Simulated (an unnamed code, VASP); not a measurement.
**One calculation of Ta2C, two programs**

Contents of POSCAR:

```
Ta2C
1.0
    2.8613513012      0.0000000000      0.0000000000
   -1.4306756506      2.4780029160      0.0000000000
    0.0000000000      0.0000000000      5.3376828604
Ta C
2 1
Direct
    0.3333333333      0.6666666667      0.2535635792
    0.6666666667      0.3333333333      0.7464364208
    0.0000000000      0.0000000000      0.0000000000
```

The input INCAR.step1:

```
PREC = Accurate ; ENCUT = 520
ISMEAR = 0 ; SIGMA = 0.15
LREAL = False ; LASPH = True
NELM = 80 ; NBANDS = 20
GGA = PE ; ALGO = Normal
EDIFF = 1E-4 ; LWAVE = True
LCHARG = False
```

File INCAR.step2:

```
PREC = Accurate ; ENCUT = 520
EDIFF = 1E-6 ; ISMEAR = 0
SIGMA = 0.15 ; LREAL = False
LASPH = True ; NELM = 80
ALGO = Normal ; ISIF = 2
LWAVE = False ; LCHARG = False
METAGGA = R2SCAN ; LMIXTAU = True
NBANDS = 20 ; ISTART = 1
```

KPOINTS

```
Automatic mesh
0
Gamma
  18 18 10
```

Input for the unnamed code:

```yaml
crystal:
  lattice:
    - [2.8613513012, 0.0, 0.0]
    - [-1.4306756506, 2.478002916, 0.0]
    - [0.0, 0.0, 5.3376828604]
  atoms:
    - { symbol: Ta, position: [0.3333333333, 0.6666666667, 0.2535635792] }
    - { symbol: Ta, position: [0.6666666667, 0.3333333333, 0.7464364208] }
    - { symbol: C, position: [0.0, 0.0, 0.0] }
basis:
  ecutwfc: 500
kpoints:
  mp_grid: { grid: [18, 18, 10] }
hamiltonian:
  xc: r2scan
scf:
  occupations: { method: gaussian, width: 0.15 }
output:
  forces: true
  stress: true
  eigenvalues: true
```

Change from the starting cell: strain -0.080 along x and y, +0.080 along z, atoms carried along.

Alike in both runs: task single point; functional r2SCAN; k mesh 18 × 18 × 10; occupations gaussian, width 0.15 eV; no spin polarisation.

```csv
,VASP,unnamed code
version,VASP 6.6.1,unnamed code
potentials or method,"VASP PAW PBE potentials, release 64 (Ta_pv, C)","scalar-relativistic, plane waves, PAW"
plane-wave cutoff (eV),520,500
valence electrons in the cell,26,30
```

VASP gave:

- gap on the k mesh at the Fermi level (eV): none
- pressure (GPa): 34.5
- traceless stress, the component that is largest in VASP (GPa): -49.12
- rms of the force components (eV/Å): 0.147

Question: Estimate the unnamed code's values.

Answer: gap on the k mesh at the Fermi level (eV): none; pressure (GPa): 33.1; traceless stress, the component that is largest in VASP (GPa): -49.11; rms of the force components (eV/Å): 0.124.

VASP's potentials were made for PBE, not for r2SCAN. Atom by atom the forces differ by 0.022 eV/Å (rms over components). A gap of «none» marks a metal or a gap that the smearing closes. Both programs put the cell under a high pressure, so it lies far from rest at this level. VASP's potentials hold 26 valence electrons a cell and the unnamed code's 30, so a difference there can come from the potentials and not from the codes.

Spin-orbit coupling is off throughout.

Time and hardware:

- unnamed code: 11 s of wall time on 2 threads of an AMD EPYC 7R43 (Zen 3), started by `dft run input.yaml --threads 2 --pin off --max-ram 5120MiB --backend cpu --events-out ev --progress --plain --runs-dir out`.

Each run was timed once on a host shared with other jobs, which can slow it. A run may also have computed things that aren't shown. The unnamed code was a development build. These times show the scale of the cost.
